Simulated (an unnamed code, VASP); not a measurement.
Two plane-wave programs on Zr

```
Zr
1.0
     3.34512    0.00000    0.00000
    -1.67256    2.79899    0.00000
     0.00000    0.00000    5.14700
Zr
2
Direct
  0.33333 0.66667 0.25000
  0.66667 0.33333 0.75000
```

Change from the starting cell: strain +0.0350 x Voigt [1, 0, 0, 0, 0, 0], atoms carried along.

Alike in both runs: task single point; functional PBEsol; k mesh 18 × 18 × 10; occupations gaussian, width 0.15 eV; no spin polarisation.

|  | VASP | unnamed code |
| --- | --- | --- |
| version | VASP 6.6.1 | unnamed code |
| potentials or method | VASP PAW PBE potentials, release 64 (Zr_sv) | scalar-relativistic, plane waves, PAW |
| plane-wave cutoff (eV) | 520 | 420 |
| valence electrons in the cell | 24 | 24 |

|  | VASP | unnamed code | unnamed code less VASP |
| --- | --- | --- | --- |
| gap on the k mesh at the Fermi level (eV) | none | none | - |
| pressure (GPa) | -6.0 | -6.1 | -0.04 |
| traceless stress, the component that is largest in VASP (GPa) | -1.83 | -1.83 | +0.005 |
| rms of the force components (eV/Å) | 0.039 | 0.040 | +0.0001 |

VASP's potentials were made for PBE, not for PBEsol. Atom by atom the forces differ by 0.000 eV/Å (rms over components). A gap of «none» marks a metal or a gap that the smearing closes.

How long it took:

|  | VASP | unnamed code |
| --- | --- | --- |
| wall time | not given | 20 s |
| run on | 1 core | 1 thread |
| processor | Intel Xeon 6975P-C (Granite Rapids) | Arm Neoverse V1 |
| launch command | `mpirun -np 1 vasp_std > vasp.out` | `dft run input.yaml --threads 1 --pin off --max-ram 2560MiB --backend cpu --events-out ev --progress --plain --runs-dir out` |

Each run was timed once on a shared host, so it is rough. A time includes anything else that the run computed. The unnamed code was a development build. These times show the scale of the cost.
